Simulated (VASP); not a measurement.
Input of a VASP 6.6.1 run:

File INCAR:

```
SYSTEM = ZrS2
PREC = Accurate ; ENCUT = 400
EDIFF = 1E-6 ; ISMEAR = 0
SIGMA = 0.02 ; LREAL = .FALSE.
LASPH = .TRUE. ; NELM = 120
ALGO = Normal ; ISIF = 2
LWAVE = .FALSE. ; LCHARG = .FALSE.
LDIPOL = .TRUE. ; IDIPOL = 3
DIPOL = 0.5 0.5 0.500 ; GGA = PE
IVDW = 12 ; NBANDS = 33
GGA_COMPAT = .FALSE. ; NELMDL = -8
```

File KPOINTS:

```
regular mesh
0
G
  9 9 1
  0 0 0
```

The input POSCAR:

```
ZrS2
1.0
    3.5414302876      0.0000000000      0.0000000000
   -1.7707151438      3.0669685948      0.0000000000
    0.0000000000      0.0000000000     45.2055913936
Zr S
2 4
Direct
    0.0000000000      0.0000000000      0.4334042183
    0.6666666667      0.3333333333      0.5665746965
    0.3333333333      0.6666666667      0.4681619098
    0.3333333333      0.6666666667      0.3985825111
    0.0000000000      0.0000000000      0.6014589641
    0.0000000000      0.0000000000      0.5318177002
```

Potentials or basis: VASP PAW PBE potentials, release 64 (Zr_sv, S).

Run with:

```bash
$ cat potpaw_PBE.64/Zr_sv/POTCAR potpaw_PBE.64/S/POTCAR > POTCAR
$ mpirun -np 1 vasp_std > vasp.out
```

**Question.** Estimate the largest force.

**Answer.** 0.003 eV/Å.

**Question.** Predict the dispersion energy per atom.

**Answer.** -0.306 eV.

Forces on the atoms (eV/Å):
```
Zr   0.000  0.000 -0.001
Zr   0.000  0.000  0.001
S    0.000  0.000  0.001
S    0.000  0.000 -0.003
S    0.000  0.000  0.003
S    0.000  0.000 -0.001
```

Timing: the PBE+D3(BJ) single point behind this (6 atoms in its input) took 3.6 min (wall time) on one MPI rank of Intel Xeon 8259CL. The host was shared, so the time is rough.
